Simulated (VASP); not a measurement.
Ir16CO, 18 atoms in the cell. The cell holds a slab with vacuum, 18 atoms: a = 5.431 Å, b = 5.431 Å, c = 26.802 Å, α = 90.00°, β = 90.00°, γ = 120.00°. 

```yaml
Program: VASP 6.6.1
Task: single point
Functional: PBE
Dispersion: D3(BJ)
Potentials_or_basis: VASP PAW PBE potentials, release 64 (Ir, C, O)
Cutoff: 520 eV
k_mesh: 6 × 6 × 1
Occupations: gaussian, width 0.1 eV
Spin: no spin polarisation
Dipole_correction: yes
Further_INCAR_settings: ALGO = Normal; EDIFF = 1e-06; NBANDS = 92; NELMDL = -8
```

Potentials or basis: VASP PAW PBE potentials, release 64 (Ir, C, O).

The run is started by

```console
$ cat potpaw_PBE.64/Ir/POTCAR potpaw_PBE.64/C/POTCAR potpaw_PBE.64/O/POTCAR > POTCAR
$ mpirun -np 1 vasp_std > vasp.out
```

Hardware: 1 thread of Oxide Virtual Turin-like Processor, on a shared host.

Question: How long does it take, and how much memory?

Answer: Run time: 89 min on 1 thread of Oxide Virtual Turin-like Processor, on a shared host, peak memory 1 GiB. Counts: scf iterations 64, k points 13.
